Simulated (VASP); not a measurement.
# NbTe2Mo3 (P6/mmm) in VASP: notebook

NbTe2Mo3 is run at these levels: PBE; tasks: single point.

Everything below comes from runs of VASP 6.6.1. Logs are shortened: lines on timing, memory, paths and dates and some standing lists are left out, and cuts for length are marked.

## (1) The cell of the first run

Symmetry: P6/mmm, No. 191, hexagonal system. Conventional cell: a = 5.428 Å, b = 5.428 Å, c = 4.582 Å, α = 90.00°, β = 90.00°, γ = 120.00°. Within 4.1 Å of Nb (site symmetry 6/mmm) lie 6 Te at 3.13 Å and 12 Mo at 3.55 Å. Te (site symmetry -6m2) has 6 Mo at 2.78 Å and 3 Te at 3.13 Å and 3 Nb at 3.13 Å within 3.7 Å. Mo (site symmetry mmm) has 4 Mo at 2.71 Å and 4 Te at 2.78 Å and 4 Nb at 3.55 Å within 3.6 Å.

The cell was built from a structure type or drawn by symmetry, and may not be a known phase.

## (2) Single point, PBE

INCAR

```
ALGO = Normal ; EDIFF = 1E-6
ENCUT = 500 ; GGA = PE
GGA_COMPAT = F ; ISIF = 2
ISMEAR = 0 ; LASPH = T
LCHARG = F ; LREAL = F
LWAVE = F ; NBANDS = 42
NELM = 120 ; PREC = Accurate
SIGMA = 0.2
```

KPOINTS

```
k-points
0
Gamma
  3 3 4
```

POSCAR

```
NbTe2Mo3
1.0
    5.4275141753      0.0000000000      0.0000000000
   -2.7137570877      4.7003651552      0.0000000000
    0.0000000000      0.0000000000      4.5818850597
Nb Te Mo
1 2 3
Direct
    0.0000000000      0.0000000000      0.0000000000
    0.3333333333      0.6666666667      0.0000000000
    0.6666666667      0.3333333333      0.0000000000
    0.5000000000      0.0000000000      0.5000000000
    0.5000000000      0.5000000000      0.5000000000
    0.0000000000      0.5000000000      0.5000000000
```

Potentials or basis: VASP PAW PBE potentials, release 64 (Nb_sv, Te, Mo_sv).

On the command line:

```
cat potpaw_PBE.64/Nb_sv/POTCAR potpaw_PBE.64/Te/POTCAR potpaw_PBE.64/Mo_sv/POTCAR > POTCAR
mpirun -np 1 vasp_std > vasp.out
```

OUTCAR:

```text
EDIFF = 1E-6
   ENCUT = 500
   GGA = PE
   ISIF = 2
   ISMEAR = 0
   LASPH = T
   LREAL = F
   NELM = 120
   PREC = Accurate

 ion  position               nearest neighbor table
   1  0.000  0.000  0.000-   2 3.13   3 3.13   3 3.13   2 3.13   3 3.13   2 3.13
   2  0.333  0.667  0.000-   6 2.78   6 2.78   4 2.78   4 2.78   5 2.78   5 2.78   3 3.13   3 3.13
                             1 3.13   1 3.13   1 3.13   3 3.13
   3  0.667  0.333  0.000-   6 2.78   6 2.78   4 2.78   4 2.78   5 2.78   5 2.78   2 3.13   2 3.13
                             1 3.13   1 3.13   1 3.13   2 3.13
   4  0.500  0.000  0.500-   6 2.71   6 2.71   5 2.71   5 2.71   2 2.78   3 2.78   2 2.78   3 2.78

   5  0.500  0.500  0.500-   6 2.71   6 2.71   4 2.71   4 2.71   2 2.78   3 2.78   2 2.78   3 2.78

   6  0.000  0.500  0.500-   4 2.71   4 2.71   5 2.71   5 2.71   2 2.78   3 2.78   2 2.78   3 2.78

  LATTYP: Found a hexagonal cell.
 ALAT       =     5.4275141753
 C/A-ratio  =     0.8441958716

  Lattice vectors:

 A1 = (   5.4275141753,   0.0000000000,   0.0000000000)
 A2 = (  -2.7137570877,   4.7003651552,   0.0000000000)
 A3 = (   0.0000000000,   0.0000000000,   4.5818850597)

Analysis of symmetry for initial positions (statically):
=====================================================================
 Subroutine PRICEL returns:
 Original cell was already a primitive cell.

 Routine SETGRP: Setting up the symmetry group for a
 hexagonal supercell.

 Subroutine GETGRP returns: Found 24 space group operations
 (whereof 24 operations were pure point group operations)
 out of a pool of 24 trial point group operations.

The static configuration has the point symmetry D_6h.

Analysis of symmetry for dynamics (positions and initial velocities):
=====================================================================
 Subroutine PRICEL returns:
 Original cell was already a primitive cell.

 Routine SETGRP: Setting up the symmetry group for a
 hexagonal supercell.

 Subroutine GETGRP returns: Found 24 space group operations
 (whereof 24 operations were pure point group operations)
 out of a pool of 24 trial point group operations.

The dynamic configuration has the point symmetry D_6h.

 Subroutine INISYM returns: Found 24 space group operations
 (whereof 24 operations are pure point group operations),
 and found     1 'primitive' translations

----------------------------------------------------------------------------------------
[... 88 lines left out ...]
   NSW    =      0    number of steps for IOM
   IBRION =     -1    ionic relax: 0-MD 1-quasi-New 2-CG
   NFREE  =      0    steps in history (QN), initial steepest desc. (CG)
   ISIF   =      2    stress and relaxation
   ISYM   =      2    0-nonsym 1-usesym 2-fastsym
   POTIM  = 0.5000    time-step for ionic-motion
   TEBEG  =    0.0;   TEEND  =   0.0 temperature during run
   PSTRESS=    0.0 pullay stress
   NELECT =      67.0000    total number of electrons
   NUPDOWN=      -1.0000    fix difference up-down
   EMIN   =  10.00;   EMAX   =-10.00  energy-range for DOS
   EFERMI =   0.00;   METHOD = LEGACY
   ISMEAR =     0;   SIGMA  =   0.20  broadening in eV -4-tet -1-fermi 0-gaus
   EFERMI_NEDOS =   21; number of points for ismear=-14 and -15
   IALGO  =     38    algorithm
   IMIX   =      4    mixing-type and parameters
     AMIX     =   0.40;   BMIX     =  1.00
     AMIX_MAG =   1.60;   BMIX_MAG =  1.00
  volume/ion in A,a.u.               =      19.48       131.47
  Fermi-wavevector in a.u.,A,eV,Ry     =   1.359902  2.569842 25.161698  1.849333
  Thomas-Fermi vector in A             =   2.486610
   LORBIT       =      0    0 simple, 1 ext, 2 COOP (PROOUT), +10 PAW based schemes
   GGA     = PE    functional components
   LHFCALC =     F    Hartree Fock is set to
   AEXX    =    0.0000 exact exchange contribution
   IVDW    =     0    specifies the selected vdW correction
   LEPSILON=     F    determine dielectric tensor
   LRPA    =     F    only Hartree local field effects (RPA)
 non-spin polarized calculation
 Gauss-broadening in eV      SIGMA  =   0.20
  energy-cutoff  :      500.00
  volume of cell :      116.89
 maximum number of plane-waves:      2994
 NGX is ok and might be reduce to    40
   NGX = 19   NGY = 19   NGZ = 17

 number of electron      67.0000007 magnetization

 Free energy of the ion-electron system (eV)
  ---------------------------------------------------
  ext. energy  EPLUGINS =         0.00000000
  ---------------------------------------------------
  free energy    TOTEN  =       -44.46842202 eV

  energy without entropy =      -44.30690933  energy(sigma->0) =      -44.38766567

 E-fermi :  11.4100     XC(G=0): -11.9374

 val. band max:       11.3604905901   @ k =   0.3333  -0.0000   0.2500
 cond. band min:      11.4149002821   @ k =   0.3333   0.3333   0.2500
 fundamental gap:      0.0544096919
 Fermi energy:        11.4100461866

 k-point     1 :       0.0000    0.0000    0.0000
  band No.  band energies     occupation
      1     -49.6287      2.00000
      2     -49.4430      2.00000
      3     -49.4430      2.00000
      4     -44.4744      2.00000
      5     -24.6067      2.00000
      6     -23.8952      2.00000
[... 394 lines left out ...]
     41      12.9696      0.00000
     42      12.9878      0.00000

------------------------ aborting loop because EDIFF is reached ----------------------------------------

  FORCE on cell =-STRESS in cart. coord.  units (eV):
  Direction    XX          YY          ZZ          XY          YZ          ZX
  --------------------------------------------------------------------------------------
  -------------------------------------------------------------------------------------
  Total       -0.1075607     -0.1075607      0.4320142      0.0000000      0.0000000      0.0000000
  in kB       -1.4743058     -1.4743058      5.9215020      0.0000000      0.0000000      0.0000000
  external PRESSURE =       0.9909634 kB  Pullay stress =       0.0000000 kB

 VOLUME and BASIS-vectors are now :
 -----------------------------------------------------------------------------
  energy-cutoff  :      500.00
  volume of cell :      116.89
      direct lattice vectors                 reciprocal lattice vectors
     5.427514175  0.000000000  0.000000000     0.184246410  0.106374714  0.000000000
    -2.713757088  4.700365155  0.000000000     0.000000000  0.212749428  0.000000000
     0.000000000  0.000000000  4.581885060     0.000000000  0.000000000  0.218250783

 POSITION                                       TOTAL-FORCE (eV/Angst)
 -----------------------------------------------------------------------------------
      0.00000      0.00000      0.00000        -0.000000      0.000000     -0.000000
     -0.00000      3.13358      0.00000         0.000000      0.000000      0.000000
      2.71376      1.56679      0.00000        -0.000000     -0.000000     -0.000000
      2.71376      0.00000      2.29094        -0.000000      0.000000     -0.000000
      1.35688      2.35018      2.29094        -0.000000      0.000000     -0.000000
     -1.35688      2.35018      2.29094        -0.000000      0.000000     -0.000000
 -----------------------------------------------------------------------------------
    total drift:                               -0.000000      0.000000     -0.000000

  FREE ENERGIE OF THE ION-ELECTRON SYSTEM (eV)
  ---------------------------------------------------
  free  energy   TOTEN  =       -44.4684220224 eV

  energy  without entropy=      -44.3069093273  energy(sigma->0) =      -44.38766567
```

stdout:

```text
POSCAR found type information on POSCAR NbTeMo
 POSCAR found :  3 types and       6 ions
 scaLAPACK will be used
 LDA part: xc-table for (Slater+PW92), standard interpolation
 POSCAR, INCAR and KPOINTS ok, starting setup
 FFT: planning ... GRIDC
 FFT: planning ... GRID_SOFT
 FFT: planning ... GRID
 WAVECAR not read
 entering main loop
```

It took 39 s on 1 thread of AMD EPYC 9R45 (Zen 5), shared host; peak memory 0.21 GiB.

What came out:

| Quantity | Value |
| --- | --- |
| Free energy | -44.4684 eV |
| Pressure | 0.1 GPa |
| Band gap on the k mesh | zero (an odd number of electrons rules out a gap without spin polarisation) |

Levels at points of the mesh, in eV from the Fermi level:
```
           k point  band 30  band 31  band 32  band 33  band 34  band 35  band 36  band 37
(0.00, 0.00, 0.00)    -2.90     0.37     0.42     0.42     0.76     0.76     1.31     1.87
(0.00, 0.00, 0.50)    -1.03    -0.90    -0.90    -0.86     0.55     0.84     0.84     1.10
```

Caveat: the k points lie up to 0.45 Å⁻¹ apart, too coarse for converged energies and pressures of a metal; spin-orbit coupling is left out, which moves the levels of the heavy elements.

## (3) Single point, PBE

INCAR

```
SYSTEM = NbTe2Mo3
ALGO = Normal
EDIFF = 1E-6
ENCUT = 500
GGA = PE
GGA_COMPAT = .FALSE.
ISIF = 2
ISMEAR = 0
LASPH = .TRUE.
LCHARG = .FALSE.
LREAL = .FALSE.
LWAVE = .FALSE.
NBANDS = 42
NELM = 120
PREC = Accurate
SIGMA = 0.2
```

KPOINTS

```
k-points
0
G
  3 3 4
  0 0 0
```

POSCAR

```
NbTe2Mo3
1.0
    5.4175844561      0.0000000000      0.0000000000
   -2.7087922280      4.6917657661      0.0000000000
    0.0000000000      0.0000000000      4.6040278961
Nb Te Mo
1 2 3
Direct
    0.0000000000      0.0000000000      0.5000000000
    0.6666666667      0.3333333333      0.5000000000
    0.3333333333      0.6666666667      0.5000000000
    0.0000000000      0.5000000000      0.0000000000
    0.5000000000      0.5000000000      0.0000000000
    0.5000000000      0.0000000000      0.0000000000
```

Potentials or basis: VASP PAW PBE potentials, release 64 (Nb_sv, Te, Mo_sv).

On the command line:

```
cat potpaw_PBE.64/Nb_sv/POTCAR potpaw_PBE.64/Te/POTCAR potpaw_PBE.64/Mo_sv/POTCAR > POTCAR
mpirun -np 1 vasp_std > vasp.out
```

Wall time 39 s (1 thread of AMD EPYC 9R45 (Zen 5), shared host); peak memory 0.21 GiB.

It converged, with:

```yaml
Free_energy: -44.4701 eV
Pressure: -0.1 GPa
Band_gap_on_the_k_mesh: zero (an odd number of electrons rules out a gap without spin polarisation)
```

Stress tensor (GPa, compression positive):
```
-0.16  0.00  0.00
 0.00 -0.16  0.00
 0.00  0.00  0.10
```

Levels at points of the mesh, in eV from the Fermi level:
```
           k point  band 30  band 31  band 32  band 33  band 34  band 35  band 36  band 37
(0.00, 0.00, 0.00)    -2.88     0.37     0.44     0.44     0.79     0.79     1.34     1.89
(0.00, 0.00, 0.50)    -1.02    -0.93    -0.90    -0.90     0.55     0.89     0.89     1.13
```

Caveat: the k points lie up to 0.45 Å⁻¹ apart, too coarse for converged energies and pressures of a metal; spin-orbit coupling is left out, which moves the levels of the heavy elements.
